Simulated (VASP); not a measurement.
# AlNi in VASP: single point with PBE

Aim: the single point of AlNi with PBE.

All numbers are computed with VASP 6.6.1; they aren't measurements. Logs are shortened: lines on timing, memory, paths and dates and some standing lists are left out, and cuts for length are marked.

**1. The cell of the first run**

The cell holds a slab with vacuum, 8 atoms: a = 2.860 Å, b = 4.045 Å, c = 20.067 Å, α = 90.00°, β = 90.00°, γ = 90.00°.

**2. Single point, PBE**

INCAR reads:

```
PREC = Accurate
ENCUT = 520
EDIFF = 1E-6
ISMEAR = 1
SIGMA = 0.1
LREAL = F
LASPH = T
NELM = 120
ALGO = Normal
ISIF = 2
LWAVE = F
LCHARG = F
LDIPOL = T
IDIPOL = 3
DIPOL = 0.5 0.5 0.500
GGA = PE
NBANDS = 36
GGA_COMPAT = F
NELMDL = -8
```

KPOINTS reads:

```
regular mesh
0
Gamma
  14 10 1
```

POSCAR reads:

```
AlNi
1.0
    2.8600000000      0.0000000000      0.0000000000
    0.0000000000      4.0446508000      0.0000000000
    0.0000000000      0.0000000000     20.0670000000
Ni Al
4 4
Direct
    0.0000000000      0.0000000000      0.3507227706
    0.0000000000      0.5000000000      0.4504839797
    0.0000000000      0.0000000000      0.5495161989
    0.0000000000      0.5000000000      0.6492771882
    0.5000000000      0.5000000000      0.3411824052
    0.5000000000      0.0000000000      0.4476761552
    0.5000000000      0.5000000000      0.5523237572
    0.5000000000      0.0000000000      0.6588175450
```

Potentials or basis: VASP PAW PBE potentials, release 64 (Ni, Al).

Launch:

```console
cat potpaw_PBE.64/Ni/POTCAR potpaw_PBE.64/Al/POTCAR > POTCAR
mpirun -np 1 vasp_std > vasp.out
```

OUTCAR:

```text
PREC = Accurate
   ENCUT = 520
   EDIFF = 1E-6
   ISMEAR = 1
   LREAL = F
   LASPH = T
   NELM = 120
   ISIF = 2
   GGA = PE
   NELMDL = -8

 ion  position               nearest neighbor table
   1  0.000  0.000  0.351-   6 2.41   6 2.41   5 2.48   5 2.48   5 2.48   5 2.48   2 2.85   2 2.85

   2  0.000  0.500  0.450-   6 2.48   6 2.48   6 2.48   6 2.48   7 2.49   7 2.49   5 2.62   5 2.62
                             3 2.84   3 2.84   1 2.85   1 2.85
   3  0.000  0.000  0.550-   7 2.48   7 2.48   7 2.48   7 2.48   6 2.49   6 2.49   8 2.62   8 2.62
                             2 2.84   2 2.84   4 2.85   4 2.85
   4  0.000  0.500  0.649-   7 2.41   7 2.41   8 2.48   8 2.48   8 2.48   8 2.48   3 2.85   3 2.85

   5  0.500  0.500  0.341-   1 2.48   1 2.48   1 2.48   1 2.48   2 2.62   2 2.62   6 2.94   6 2.94

   6  0.500  0.000  0.448-   1 2.41   1 2.41   2 2.48   2 2.48   2 2.48   2 2.48   3 2.49   3 2.49
                             7 2.92   7 2.92   5 2.94   5 2.94
   7  0.500  0.500  0.552-   4 2.41   4 2.41   3 2.48   3 2.48   3 2.48   3 2.48   2 2.49   2 2.49
                             6 2.92   6 2.92   8 2.94   8 2.94
   8  0.500  0.000  0.659-   4 2.48   4 2.48   4 2.48   4 2.48   3 2.62   3 2.62   7 2.94   7 2.94

  LATTYP: Found a simple orthorhombic cell.
 ALAT       =     2.8600000000
 B/A-ratio  =     1.4142135664
 C/A-ratio  =     7.0164335664

  Lattice vectors:

 A1 = (   2.8600000000,   0.0000000000,   0.0000000000)
 A2 = (   0.0000000000,   4.0446508000,   0.0000000000)
 A3 = (   0.0000000000,   0.0000000000,  20.0670000000)

Analysis of symmetry for initial positions (statically):
=====================================================================
 Subroutine PRICEL returns:
 Original cell was already a primitive cell.

 Routine SETGRP: Setting up the symmetry group for a
 simple orthorhombic supercell.

 Subroutine GETGRP returns: Found  8 space group operations
 (whereof  4 operations were pure point group operations)
 out of a pool of  8 trial point group operations.

The static configuration has the point symmetry C_2v.
 The point group associated with its full space group is D_2h.

Analysis of symmetry for dynamics (positions and initial velocities):
=====================================================================
 Subroutine PRICEL returns:
 Original cell was already a primitive cell.

 Routine SETGRP: Setting up the symmetry group for a
 simple orthorhombic supercell.

 Subroutine GETGRP returns: Found  8 space group operations
 (whereof  4 operations were pure point group operations)
[... 130 lines left out ...]
   ISMEAR =     1;   SIGMA  =   0.10  broadening in eV -4-tet -1-fermi 0-gaus
   EFERMI_NEDOS =   21; number of points for ismear=-14 and -15
   IALGO  =     38    algorithm
   IMIX   =      4    mixing-type and parameters
     AMIX     =   0.40;   BMIX     =  1.00
     AMIX_MAG =   1.60;   BMIX_MAG =  1.00
  volume/ion in A,a.u.               =      29.02       195.81
  Fermi-wavevector in a.u.,A,eV,Ry     =   0.994259  1.878877 13.450047  0.988551
  Thomas-Fermi vector in A             =   2.126198
   LORBIT       =      0    0 simple, 1 ext, 2 COOP (PROOUT), +10 PAW based schemes
   GGA     = PE    functional components
   LHFCALC =     F    Hartree Fock is set to
   AEXX    =    0.0000 exact exchange contribution
   IVDW    =     0    specifies the selected vdW correction
   LEPSILON=     F    determine dielectric tensor
   LRPA    =     F    only Hartree local field effects (RPA)
 non-spin polarized calculation
 Methfessel and Paxton  Order N= 1 SIGMA  =   0.10
  energy-cutoff  :      520.00
  volume of cell :      232.13
 maximum number of plane-waves:      6283
 NGX is ok and might be reduce to    24
   NGX = 11   NGY = 15   NGZ = 75

 dipolmoment           0.000000      0.000000      0.000000 electrons x Angstroem

 number of electron      51.9999990 magnetization

 dipolmoment           0.000000      0.000000     -0.000002 electrons x Angstroem

 Free energy of the ion-electron system (eV)
  ---------------------------------------------------
  ext. energy  EPLUGINS =         0.00000000
  ---------------------------------------------------
  free energy    TOTEN  =       -39.91481562 eV

  energy without entropy =      -39.91435026  energy(sigma->0) =      -39.91466050

 E-fermi :   1.3854     XC(G=0):  -5.9693

 val. band max:        1.3842775116   @ k =   0.5000   0.3000   0.0000
 cond. band min:       1.4052798641   @ k =   0.3571   0.0000   0.0000
 fundamental gap:      0.0210023524
 Fermi energy:         1.3854399159

 k-point     1 :       0.0000    0.0000    0.0000
  band No.  band energies     occupation
      1      -9.2125      2.00000
      2      -7.8086      2.00000
      3      -5.9390      2.00000
      4      -4.2258      2.00000
      5      -2.1577      2.00000
      6      -1.9711      2.00000
[... 925 lines left out ...]
     35       5.8113      0.00000
     36       5.9696      0.00000

 [... further k-points ...]

------------------------ aborting loop because EDIFF is reached ----------------------------------------

 vacuum level on the upper side and lower side of the slab       (xc-potential included)        -0.177        -0.178

  FORCE on cell =-STRESS in cart. coord.  units (eV):
  Direction    XX          YY          ZZ          XY          YZ          ZX
  --------------------------------------------------------------------------------------
  -------------------------------------------------------------------------------------
  Total       -2.9199702     -1.9992426      0.0113798      0.0000000      0.0000000      0.0000000
  in kB      -20.1539178    -13.7989665      0.0785444      0.0000000      0.0000000      0.0000000
  external PRESSURE =     -11.2914466 kB  Pullay stress =       0.0000000 kB

 VOLUME and BASIS-vectors are now :
 -----------------------------------------------------------------------------
  energy-cutoff  :      520.00
  volume of cell :      232.13
      direct lattice vectors                 reciprocal lattice vectors
     2.860000000  0.000000000  0.000000000     0.349650350  0.000000000  0.000000000
     0.000000000  4.044650800  0.000000000     0.000000000  0.247240133  0.000000000
     0.000000000  0.000000000 20.067000000     0.000000000  0.000000000  0.049833059

 POSITION                                       TOTAL-FORCE (eV/Angst)
 -----------------------------------------------------------------------------------
      0.00000      0.00000      7.03795         0.000000      0.000000     -0.015141
      0.00000      2.02233      9.03986         0.000000      0.000000      0.000893
      0.00000      0.00000     11.02714         0.000000      0.000000     -0.000893
      0.00000      2.02233     13.02905         0.000000      0.000000      0.015141
      1.43000      2.02233      6.84651         0.000000      0.000000      0.010872
      1.43000      0.00000      8.98352         0.000000      0.000000      0.003947
      1.43000      2.02233     11.08348         0.000000      0.000000     -0.003947
      1.43000      0.00000     13.22049         0.000000      0.000000     -0.010872
 -----------------------------------------------------------------------------------
    total drift:                               -0.000000      0.000000     -0.000709

  FREE ENERGIE OF THE ION-ELECTRON SYSTEM (eV)
  ---------------------------------------------------
  free  energy   TOTEN  =       -39.9148156205 eV

  energy  without entropy=      -39.9143502609  energy(sigma->0) =      -39.91466050

 vacuum level on the upper side and lower side of the slab         5.977         5.978
```

stdout:

```text
POSCAR found type information on POSCAR NiAl
 POSCAR found :  2 types and       8 ions
 scaLAPACK will be used
 LDA part: xc-table for (Slater+PW92), standard interpolation
 POSCAR, INCAR and KPOINTS ok, starting setup
 FFT: planning ... GRIDC
 FFT: planning ... GRID_SOFT
 FFT: planning ... GRID
 WAVECAR not read
 entering main loop
```

Wall time 22 min (1 thread of Oxide Virtual Turin-like, shared host); peak memory 0.47 GiB.

What came out:

- Free energy: -39.9148 eV
- Largest force: 0.015 eV/Å
- Band gap on the k mesh: zero (bands 26 and 27 overlap by 1.28 eV)

Forces in eV/Å, atoms in the order of the input:
```
Ni   0.000  0.000 -0.015
Ni   0.000  0.000  0.001
Ni   0.000  0.000 -0.001
Ni   0.000  0.000  0.015
Al   0.000  0.000  0.011
Al   0.000  0.000  0.004
Al   0.000  0.000 -0.004
Al   0.000  0.000 -0.011
```

Spin polarisation is off, so any magnetic state and its effect on volume and gap are missing.

The gap in the log of VASP goes by the Fermi energy; the results here count the filled bands.